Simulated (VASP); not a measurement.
# W (R-3m) in VASP: a series of runs

W is run at these levels: PBE; tasks: single point.

Program: VASP 6.6.1. These are calculated values, not measurements. Logs are shortened: lines on timing, memory, paths and dates and some standing lists are left out, and cuts for length are marked.

### Step 1. The cell of the first run

The structure is trigonal, space group R-3m (No. 166). Conventional cell: a = 5.337 Å, b = 5.337 Å, c = 2.198 Å, α = 90.00°, β = 90.00°, γ = 120.00°. W (site symmetry -3m) has 2 W at 2.20 Å within 2.9 Å.

### Step 2. Single point, PBE (18.07 Å³/atom)

Contents of INCAR:

```
SYSTEM = W
PREC = Accurate
ENCUT = 520
EDIFF = 1E-6
ISMEAR = 0
SIGMA = 0.15
LREAL = .FALSE.
LASPH = .TRUE.
NELM = 60
ALGO = Fast
ISIF = 2
LWAVE = .FALSE.
LCHARG = .FALSE.
GGA = PE
NBANDS = 13
```

Contents of KPOINTS:

```
regular mesh
0
G
  22 22 22
  0 0 0
```

Contents of POSCAR:

```
W
1.0
   -2.0928596811      1.6808918100      1.6808918100
    1.6808918100     -2.0928596811      1.6808918100
    1.6808918100      1.6808918100     -2.0928596811
W
1
Direct
    0.0000000000      0.0000000000      0.0000000000
```

Potentials or basis: VASP PAW PBE potentials, release 64 (W_sv).

Run with:

```console
$ cat potpaw_PBE.64/W_sv/POTCAR > POTCAR
$ mpirun -np 1 vasp_std > vasp.out
```

OUTCAR:

```text
SYSTEM = W
   PREC = Accurate
   ENCUT = 520
   EDIFF = 1E-6
   ISMEAR = 0
   LREAL = .FALSE.
   LASPH = .TRUE.
   NELM = 60
   ISIF = 2
   GGA = PE

 ion  position               nearest neighbor table
   1  0.000  0.000  0.000-

  LATTYP: Found a trigonal (rhomboedric) cell.
 ALAT       =     3.1671526958
 COS(alpha) =    -0.4197392560

  Lattice vectors:

 A1 = (  -2.0928596811,   1.6808918100,   1.6808918100)
 A2 = (   1.6808918100,  -2.0928596811,   1.6808918100)
 A3 = (   1.6808918100,   1.6808918100,  -2.0928596811)

Analysis of symmetry for initial positions (statically):
=====================================================================
 Subroutine PRICEL returns:
 Original cell was already a primitive cell.

 Routine SETGRP: Setting up the symmetry group for a
 trigonal (rhombohedral) supercell.

 Subroutine GETGRP returns: Found 12 space group operations
 (whereof 12 operations were pure point group operations)
 out of a pool of 12 trial point group operations.

The static configuration has the point symmetry D_3d.

Analysis of symmetry for dynamics (positions and initial velocities):
=====================================================================
 Subroutine PRICEL returns:
 Original cell was already a primitive cell.

 Routine SETGRP: Setting up the symmetry group for a
 trigonal (rhombohedral) supercell.

 Subroutine GETGRP returns: Found 12 space group operations
 (whereof 12 operations were pure point group operations)
 out of a pool of 12 trial point group operations.

The dynamic configuration has the point symmetry D_3d.

 Subroutine INISYM returns: Found 12 space group operations
 (whereof 12 operations are pure point group operations),
 and found     1 'primitive' translations

----------------------------------------------------------------------------------------

                                     Primitive cell

  volume of cell :      18.0710

  direct lattice vectors                    reciprocal lattice vectors
    -2.092859681  1.680891810  1.680891810     0.086030899  0.351019201  0.351019201
     1.680891810 -2.092859681  1.680891810     0.351019201  0.086030899  0.351019201
     1.680891810  1.680891810 -2.092859681     0.351019201  0.351019201  0.086030899

  length of vectors
     3.167152696  3.167152696  3.167152696     0.503815714  0.503815714  0.503815714

  position of ions in fractional coordinates (direct lattice)
     0.000000000  0.000000000  0.000000000

  ion indices of the primitive-cell ions
   primitive index   ion index
                 1           1

----------------------------------------------------------------------------------------

 KPOINTS: regular mesh

Automatic generation of k-mesh.
 Grid dimensions read from file:
 generate k-points for:   22   22   22

 Generating k-lattice:

  Cartesian coordinates                     Fractional coordinates (reciprocal lattice)
     0.003910495  0.015955418  0.015955418     0.045454545 -0.000000000  0.000000000
     0.015955418  0.003910495  0.015955418    -0.000000000  0.045454545  0.000000000
     0.015955418  0.015955418  0.003910495    -0.000000000 -0.000000000  0.045454545

  Length of vectors
     0.022900714  0.022900714  0.022900714

  Shift w.r.t. Gamma in fractional coordinates (k-lattice)
     0.000000000  0.000000000  0.000000000

 Subroutine IBZKPT returns following result:
 ===========================================

 Found   1024 irreducible k-points:

 Following reciprocal coordinates:
            Coordinates               Weight
  0.000000  0.000000  0.000000      1.000000
  0.045455  0.000000  0.000000      6.000000
  0.090909  0.000000  0.000000      6.000000
  0.136364  0.000000  0.000000      6.000000
  0.181818  0.000000  0.000000      6.000000
  0.227273  0.000000  0.000000      6.000000
[... 16 lines left out ...]
  0.500000  0.045455 -0.000000     12.000000
 -0.454545  0.045455 -0.000000     12.000000
 [... further k-points ...]
   k-points           NKPTS =   1024   k-points in BZ     NKDIM =   1024   number of bands    NBANDS=     13
   number of dos      NEDOS =    301   number of ions     NIONS =      1
   total plane-waves  NPLWV =  13824
   dimension x,y,z NGX =    24 NGY =   24 NGZ =   24
   dimension x,y,z NGXF=    48 NGYF=   48 NGZF=   48
   ions per type =               1
   NGX,Y,Z   is equivalent  to a cutoff of  12.60, 12.60, 12.60 a.u.
   NGXF,Y,Z  is equivalent  to a cutoff of  25.20, 25.20, 25.20 a.u.
 SYSTEM =  W
   PREC   = accura    normal or accurate (medium, high low for compatibility)
   ISTART =      0    job   : 0-new  1-cont  2-samecut
   ICHARG =      2    charge: 1-file 2-atom 10-const
   ISPIN  =      1    spin polarized calculation?
   LNONCOLLINEAR =      F non collinear calculations
   LSORBIT =      F    spin-orbit coupling
   LASPH  =      T    aspherical Exc in radial PAW
   ENCUT  =  520.0 eV  38.22 Ry    6.18 a.u.   5.89  5.89  5.89*2*pi/ulx,y,z
   NELM   =     60;   NELMIN=  2; NELMDL= -5     # of ELM steps
   EDIFF  = 0.1E-05   stopping-criterion for ELM
   LREAL  =      F    real-space projection
   EDIFFG = 0.1E-04   stopping-criterion for IOM
   NSW    =      0    number of steps for IOM
   IBRION =     -1    ionic relax: 0-MD 1-quasi-New 2-CG
   NFREE  =      0    steps in history (QN), initial steepest desc. (CG)
   ISIF   =      2    stress and relaxation
   ISYM   =      2    0-nonsym 1-usesym 2-fastsym
   POTIM  = 0.5000    time-step for ionic-motion
   TEBEG  =    0.0;   TEEND  =   0.0 temperature during run
   PSTRESS=    0.0 pullay stress
   NELECT =      14.0000    total number of electrons
   NUPDOWN=      -1.0000    fix difference up-down
   EMIN   =  10.00;   EMAX   =-10.00  energy-range for DOS
   EFERMI =   0.00;   METHOD = LEGACY
   ISMEAR =     0;   SIGMA  =   0.15  broadening in eV -4-tet -1-fermi 0-gaus
   EFERMI_NEDOS =   21; number of points for ismear=-14 and -15
   IALGO  =     68    algorithm
   IMIX   =      4    mixing-type and parameters
     AMIX     =   0.40;   BMIX     =  1.00
     AMIX_MAG =   1.60;   BMIX_MAG =  1.00
  volume/ion in A,a.u.               =      18.07       121.95
  Fermi-wavevector in a.u.,A,eV,Ry     =   1.503569  2.841334 30.758971  2.260721
  Thomas-Fermi vector in A             =   2.614662
   LORBIT       =      0    0 simple, 1 ext, 2 COOP (PROOUT), +10 PAW based schemes
   GGA     = PE    functional components
   LHFCALC =     F    Hartree Fock is set to
   AEXX    =    0.0000 exact exchange contribution
   IVDW    =     0    specifies the selected vdW correction
   LEPSILON=     F    determine dielectric tensor
   LRPA    =     F    only Hartree local field effects (RPA)
 non-spin polarized calculation
 RMM-DIIS sequential band-by-band and
 Gauss-broadening in eV      SIGMA  =   0.15
  energy-cutoff  :      520.00
  volume of cell :       18.07
 maximum number of plane-waves:       501
   NGX = 11   NGY = 11   NGZ = 11

 number of electron      14.0000002 magnetization

 Free energy of the ion-electron system (eV)
  ---------------------------------------------------
  ext. energy  EPLUGINS =         0.00000000
  ---------------------------------------------------
  free energy    TOTEN  =       -10.69875239 eV

  energy without entropy =      -10.68779445  energy(sigma->0) =      -10.69327342

 E-fermi :   9.8015     XC(G=0): -12.7164

 val. band max:        9.8002556600   @ k =  -0.2273   0.2727   0.0909
 cond. band min:       9.8022476026   @ k =  -0.4091   0.3636   0.3182
 fundamental gap:      0.0019919426
 Fermi energy:         9.8015232973

 k-point     1 :       0.0000    0.0000    0.0000
  band No.  band energies     occupation
      1     -64.8891      2.00000
      2     -28.8759      2.00000
      3     -28.8759      2.00000
      4     -26.5006      2.00000
      5       1.0215      2.00000
      6       4.3976      2.00000
      7       8.0094      2.00000
      8       8.0094      2.00000
      9      15.5511      0.00000
     10      15.5511      0.00000
     11      19.9666      0.00000
     12      25.0996      0.00000
     13      25.0996      0.00000

 k-point     2 :       0.0455    0.0000    0.0000
  band No.  band energies     occupation
      1     -64.8755      2.00000
      2     -28.8669      2.00000
      3     -28.8640      2.00000
      4     -26.6284      2.00000
      5       1.1493      2.00000
      6       4.6265      2.00000
      7       8.0266      2.00000
      8       8.0734      2.00000
      9      15.0746      0.00000
     10      15.1415      0.00000
     11      20.0818      0.00000
     12      25.6081      0.00000
     13      25.6250      0.00000

 k-point     3 :       0.0909    0.0000    0.0000
  band No.  band energies     occupation
      1     -64.8356      2.00000
      2     -28.8403      2.00000
      3     -28.8292      2.00000
      4     -26.9926      2.00000
      5       1.5059      2.00000
      6       5.3157      2.00000
      7       8.0773      2.00000
      8       8.2636      2.00000
      9      13.9151      0.00000
     10      14.1309      0.00000
     11      20.4203      0.00000
     12      26.8723      0.00000
     13      26.8874      0.00000
[... 305 lines left out ...]
 k-point    23 :       0.5000    0.0455   -0.0000
  band No.  band energies     occupation
      1     -64.2042      2.00000
      2     -31.4673      2.00000
      3     -28.4052      2.00000
      4     -28.2742      2.00000
      5       4.1330      2.00000
      6       5.9416      2.00000
      7      10.3870      0.00000
      8      10.7221      0.00000
      9      12.9512      0.00000
     10      13.8754      0.00000
     11      20.3439      0.00000
     12      25.0581      0.00000
     13      26.1739      0.00000

 k-point    24 :      -0.4545    0.0455   -0.0000
  band No.  band energies     occupation
      1     -64.2466      2.00000
      2     -31.2168      2.00000
      3     -28.4444      2.00000
      4     -28.3140      2.00000
      5       4.3169      2.00000
      6       6.2469      2.00000
      7       9.7656      1.26482
      8      10.4225      0.00000
      9      12.5319      0.00000
     10      14.4739      0.00000
     11      20.7937      0.00000
     12      24.0802      0.00000
     13      25.8058      0.00000

 [... further k-points ...]
[... 5 lines left out ...]
  --------------------------------------------------------------------------------------
  -------------------------------------------------------------------------------------
  Total        2.5076788      2.5076788      2.5076788      6.6118796      6.6118796      6.6118796
  in kB      222.3311468    222.3311468    222.3311468    586.2101528    586.2101528    586.2101528
  external PRESSURE =     222.3311468 kB  Pullay stress =       0.0000000 kB

 VOLUME and BASIS-vectors are now :
 -----------------------------------------------------------------------------
  energy-cutoff  :      520.00
  volume of cell :       18.07
      direct lattice vectors                 reciprocal lattice vectors
    -2.092859681  1.680891810  1.680891810     0.086030899  0.351019201  0.351019201
     1.680891810 -2.092859681  1.680891810     0.351019201  0.086030899  0.351019201
     1.680891810  1.680891810 -2.092859681     0.351019201  0.351019201  0.086030899

 POSITION                                       TOTAL-FORCE (eV/Angst)
 -----------------------------------------------------------------------------------
      0.00000      0.00000      0.00000         0.000000     -0.000000     -0.000000
 -----------------------------------------------------------------------------------
    total drift:                                0.000000      0.000000     -0.000000

  FREE ENERGIE OF THE ION-ELECTRON SYSTEM (eV)
  ---------------------------------------------------
  free  energy   TOTEN  =       -10.6987523856 eV

  energy  without entropy=      -10.6877944522  energy(sigma->0) =      -10.69327342
```

Run time: 72 s. Hardware: 1 thread of Intel Xeon 6975P-C (Granite Rapids), shared host; peak memory 0.33 GiB.

Results:

```
Free energy            : -10.6988 eV
Pressure               : 22.2 GPa
Band gap on the k mesh : zero (bands 7 and 8 overlap by 4.19 eV)
```

Stress tensor (GPa, compression positive):
```
22.23 58.62 58.62
58.62 22.23 58.62
58.62 58.62 22.23
```

Caveat: the cell stands under pressure; spin-orbit coupling is left out, which moves the levels of the heavy elements.

### Step 3. Single point, PBE (18.07 Å³/atom)

Contents of INCAR:

```
PREC     = Accurate       # precision mode
ENCUT    = 520            # plane-wave cutoff, eV
EDIFF    = 1E-7           # SCF threshold, eV
ISMEAR   = 0              # smearing method
SIGMA    = 0.15           # smearing width, eV
LREAL    = F              # projectors in reciprocal space
LASPH    = T              # aspherical terms in the spheres
NELM     = 80             # most SCF steps
ALGO     = Fast           # electronic algorithm
ISIF     = 2              # what is computed and relaxed
LWAVE    = F              # write WAVECAR
LCHARG   = F              # write CHGCAR
GGA      = PE             # functional
NBANDS   = 13             # bands
```

Contents of KPOINTS:

```
regular mesh
0
Gamma
  22 22 22
```

Contents of POSCAR:

```
W
1.0
   -2.5467765100      1.7604250741      1.7604250741
    1.7604250741     -2.5467765100      1.7604250741
    1.7604250741      1.7604250741     -2.5467765100
W
1
Direct
    0.0000000000      0.0000000000      0.0000000000
```

Potentials or basis: VASP PAW PBE potentials, release 64 (W_sv).

Run with:

```console
$ cat potpaw_PBE.64/W_sv/POTCAR > POTCAR
$ mpirun -np 1 vasp_std > vasp.out
```

Wall time 3.1 min (1 thread of Intel Xeon 6975P-C (Granite Rapids), shared host); peak memory 0.35 GiB.

The run converged. Its results:

```yaml
Free_energy: 2.4126 eV
Pressure: 261.4 GPa
Band_gap_on_the_k_mesh: zero (bands 7 and 8 overlap by 8.51 eV)
```

Stress tensor (GPa, compression positive):
```
261.42 274.68 274.68
274.68 261.42 274.68
274.68 274.68 261.42
```

Levels at points of the mesh, in eV from the Fermi level:
| k point | band 5 | band 6 | band 7 | band 8 | band 9 | band 10 |
| --- | --- | --- | --- | --- | --- | --- |
| (0.00, 0.00, 0.00) | -9.61 | -4.62 | -4.26 | -4.26 | 7.77 | 13.60 |
| (0.50, 0.00, 0.00) | -9.99 | -9.74 | 3.66 | 4.10 | 5.76 | 7.54 |
| (0.50, 0.50, 0.00) | -7.71 | -5.41 | -1.98 | -1.84 | 0.79 | 6.59 |
| (0.50, 0.50, 0.50) | -10.05 | -10.05 | 4.25 | 4.25 | 8.35 | 11.27 |

Caveat: atoms lie so close that the PAW spheres overlap strongly, which falsifies energies and pressures; the cell stands under pressure; spin-orbit coupling is left out, which moves the levels of the heavy elements.

(Part 1 of 2 ends here.)
